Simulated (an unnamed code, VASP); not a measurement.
## One calculation of Mo, two programs

```xyz
4
Lattice="-1.5710 1.5710 -1.5710 -1.5710 -1.5710 1.5710 0.0000 6.6376 6.6376" Properties=species:S:1:pos:R:3 pbc="T T T"
Mo    0.0000    5.4985    5.4985
Mo   -1.5710    0.7855    0.7855
Mo    0.0000    2.3565    2.3565
Mo   -1.5710    3.9275    3.9275
```

Alike in both runs: task single point; functional PBEsol; k mesh 18 × 18 × 6; occupations gaussian, width 0.15 eV; no spin polarisation.

|  | VASP | unnamed code |
| --- | --- | --- |
| version | VASP 6.6.1 | unnamed code |
| potentials or method | VASP PAW PBE potentials, release 64 (Mo_sv) | scalar-relativistic, plane waves, PAW |
| plane-wave cutoff (eV) | 520 | 420 |
| valence electrons in the cell | 56 | 56 |

|  | VASP | unnamed code | unnamed code less VASP |
| --- | --- | --- | --- |
| gap on the k mesh at the Fermi level (eV) | none | none | - |
| pressure (GPa) | -11.4 | -11.8 | -0.43 |
| traceless stress, the component that is largest in VASP (GPa) | -3.41 | -3.39 | +0.017 |
| rms of the force components (eV/Å) | 0.568 | 0.562 | -0.0055 |

VASP's potentials were made for PBE, not for PBEsol. Atom by atom the forces differ by 0.006 eV/Å (rms over components). A gap of «none» marks a metal or a gap that the smearing closes. With one functional, cell and mesh, what is left measures potentials, basis and numerics.

Run times:

|  | VASP | unnamed code |
| --- | --- | --- |
| wall time | not given | 21 s |
| run on | 1 core | 2 threads |
| processor | AMD EPYC 7R43 (Zen 3) | Intel Xeon Platinum 8259CL (Skylake/Cascade Lake) |
| launch command | `mpirun -np 1 vasp_std > vasp.out` | `dft run input.yaml --threads 2 --pin off --max-ram 5120MiB --backend cpu --events-out ev --progress --plain --runs-dir out` |

Each time is that of a single run on a shared host, so it is rough. A run may also have computed things that aren't shown. The unnamed code was a development build.
